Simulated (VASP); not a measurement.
GaCuSe2: single point with PBEsol

**Measured values to compare with.**

“Growth and anisotropy of transport properties of CuGaSe2 single crystals”, 2018, pmc:6251020 reports, for a bulk crystal of GaCuSe2: band gap 1.7 eV.

GaCuSe2:

```
Se Ga Cu
1.0
    -2.80955    2.80955    5.51300
     2.80955   -2.80955    5.51300
     2.80955    2.80955   -5.51300
Se Ga Cu
4 2 2
Direct
  0.12562 0.62500 0.00062
  0.87500 0.87438 0.49938
  0.62438 0.12500 0.99938
  0.37500 0.37562 0.50062
  0.25000 0.75000 0.50000
  0.50000 0.50000 0.00000
  0.75000 0.25000 0.50000
  0.00000 0.00000 0.00000
```

```
Program                : VASP 6.6.1
Task                   : single point
Functional             : PBEsol
Potentials or basis    : VASP PAW PBE potentials, release 64 (Se, Ga_d, Cu)
Cutoff                 : 520 eV
k mesh                 : 7 × 7 × 7
Occupations            : fermi-dirac, width 0.05 eV
Spin                   : no spin polarisation
Dipole correction      : no
Further INCAR settings : ALGO = Normal; EDIFF = 1e-06; NBANDS = 46
```

| Property | Result |
| --- | --- |
| Pressure | -0.5 GPa |
| Largest force | 0.412 eV/Å |
| Band gap on the k mesh | 0.18 eV |

Forces on the atoms (eV/Å):
```
Se   0.000 -0.412  0.000
Se   0.412  0.000  0.000
Se   0.000  0.412  0.000
Se  -0.412  0.000  0.000
Ga   0.000  0.000  0.000
Ga   0.000  0.000  0.000
Cu   0.000  0.000  0.000
Cu   0.000  0.000  0.000
```

Stress tensor (GPa, compression positive):
```
-0.57  0.00  0.00
 0.00 -0.57  0.00
 0.00  0.00 -0.34
```

Levels at points of the mesh, in eV from the valence-band top:
```tsv
k point	band 32	band 33	band 34	band 35	band 36	band 37	band 38	band 39	band 40	band 41
(0.00, 0.00, 0.00)	-1.67	-1.57	-0.13	-0.13	0.00	0.18	1.82	2.24	3.96	3.96
```

Wall time 16 min on 1 thread of Intel Xeon 8481C (shared host), peak memory 0.57 GiB.

Measured gap of GaCuSe2: 1.7 eV (“Growth and anisotropy of transport properties of CuGaSe2 single crystals”, 2018, pmc:6251020). This calculation gives 0.18 eV (-1.52 eV). So large a miss can be the level of theory's own, or it may mean another phase, state or a wrong row. 2 values of this kind are on record in papers (1.7 to 1.72 eV); this one was drawn at random among those near their median. Spin-orbit coupling on Ga, Se is left out. The value is that of PBEsol, without temperature or zero-point motion. Semilocal functionals fall short of measured gaps as a rule.

Caveat: semilocal functionals underestimate gaps, and a narrow one can read as zero; the PAW data sets were made with another functional, which shifts forces and pressure a little.
